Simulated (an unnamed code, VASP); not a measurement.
# CsSc: VASP beside the unnamed code

File INCAR:

```
SYSTEM = CsSc
  ALGO = Fast
  EDIFF = 1E-6
  ENCUT = 520
  GGA = PE
  ISIF = 2
  ISMEAR = 0
  LASPH = .TRUE.
  LCHARG = .TRUE.
  LELF = .TRUE.
  LREAL = .FALSE.
  LVHAR = .TRUE.
  LWAVE = .FALSE.
  NBANDS = 28
  NELM = 100
  PREC = Accurate
  SIGMA = 0.1
```

The input KPOINTS:

```
k-points
0
G
  4 6 4
  0 0 0
```

The input POSCAR:

```
CsSc
1.0
    5.7726688836      0.0000000000      0.0000000000
    0.0000000000      3.8201485259      0.0000000000
    0.0000000000      0.0000000000      5.8939434400
Cs Sc
2 2
Direct
    0.7500000000      0.0000000000      0.6870000000
    0.2500000000      0.0000000000      0.3130000000
    0.7500000000      0.5000000000      0.1880000000
    0.2500000000      0.5000000000      0.8120000000
```

Input for the unnamed code:

```yaml
crystal:
  lattice:
    - [5.7726688836, 0.0, 0.0]
    - [0.0, 3.8201485259, 0.0]
    - [0.0, 0.0, 5.89394344]
  atoms:
    - { symbol: Cs, position: [0.75, 0.0, 0.687] }
    - { symbol: Cs, position: [0.25, 0.0, 0.313] }
    - { symbol: Sc, position: [0.75, 0.5, 0.188] }
    - { symbol: Sc, position: [0.25, 0.5, 0.812] }
basis:
  ecutwfc: 420
kpoints:
  mp_grid: { grid: [4, 6, 4] }
hamiltonian:
  xc: pbe
scf:
  occupations: { method: gaussian, width: 0.1 }
  lower_state_search: "off"
output:
  forces: true
  stress: true
  eigenvalues: true
```

Alike in both runs: task single point; functional PBE; k mesh 4 × 6 × 4; occupations gaussian, width 0.1 eV; no spin polarisation.

```csv
,VASP,unnamed code
version,VASP 6.6.1,unnamed code
potentials or method,"VASP PAW PBE potentials, release 64 (Cs_sv, Sc_sv)","scalar-relativistic, plane waves, PAW"
plane-wave cutoff (eV),520,420
valence electrons in the cell,40,40
```

|  | VASP | unnamed code | unnamed code less VASP |
| --- | --- | --- | --- |
| gap on the k mesh at the Fermi level (eV) | none | none | - |
| pressure (GPa) | 4.8 | 4.6 | -0.18 |
| traceless stress, the component that is largest in VASP (GPa) | 1.74 | 1.75 | +0.003 |
| rms of the force components (eV/Å) | 0.160 | 0.153 | -0.0064 |

Atom by atom the forces differ by 0.007 eV/Å (rms over components). A gap of «none» marks a metal or a gap that the smearing closes.

Neither program's run includes spin-orbit coupling.

Time and hardware:

|  | VASP | unnamed code |
| --- | --- | --- |
| wall time | not given | 6.9 s |
| run on | 1 core | 1 thread |
| processor | virtual AMD Turin | Arm Neoverse V1 |
| launch command | `mpirun -np 1 vasp_std > vasp.out` | `dft run input.yaml --threads 1 --pin off --max-ram 2560MiB --backend cpu --events-out ev --progress --plain --runs-dir out` |

Each time is that of a single run on a shared host, so it is rough. A run may also have computed things that aren't shown. The unnamed code was a development build. These times show the scale of the cost.
